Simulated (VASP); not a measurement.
The system is Li2O.

```
O Li
1.0
     0.00000    2.32685    2.32685
     2.32685    0.00000    2.32685
     2.32685    2.32685    0.00000
O Li
1 2
Direct
  0.00000 0.00000 0.00000
  0.25000 0.25000 0.25000
  0.75000 0.75000 0.75000
```

| Item | Value |
| --- | --- |
| Program | VASP 6.6.1 |
| Task | relaxation of cell and atoms |
| Functional | PBE |
| Dispersion | D3(BJ) |
| Potentials or basis | VASP PAW PBE potentials, release 64 (O, Li_sv) |
| Cutoff | 750 eV |
| k mesh | 10 × 10 × 10 |
| Occupations | fermi-dirac, width 0.05 eV |
| Spin | no spin polarisation |

At the start: pressure -6.8 GPa; volume 8.40 Å³/atom.

Task: Where does the relaxation end?

Result: Over 3 steps the energy falls by 15.5 meV/atom and the volume is 7.73 Å³/atom (-8.0 %); space group Fm-3m (No. 225, to 0.05 Å).

The path:
```csv
step,energy change (eV),largest force (eV/Å),pressure (GPa),volume (Å³)
1,0.0000,0.0000,-6.79,25.20
2,-0.0393,0.0000,-2.93,23.92
3,-0.0466,0.0000,-0.18,23.18
```

Final structure:
```
O Li
1.0
     0.00000    2.26313    2.26313
     2.26313    0.00000    2.26313
     2.26313    2.26313    0.00000
O Li
1 2
Direct
  0.00000 0.00000 0.00000
  0.25000 0.25000 0.25000
  0.75000 0.75000 0.75000
```

The PBE+D3(BJ) cell relaxation behind this (3 atoms in its input) needed 40 s of wall time on one MPI rank of Intel Xeon 6975P-C. The command was `mpirun -np 1 vasp_std > vasp.out`. The host was shared, so the time is rough.
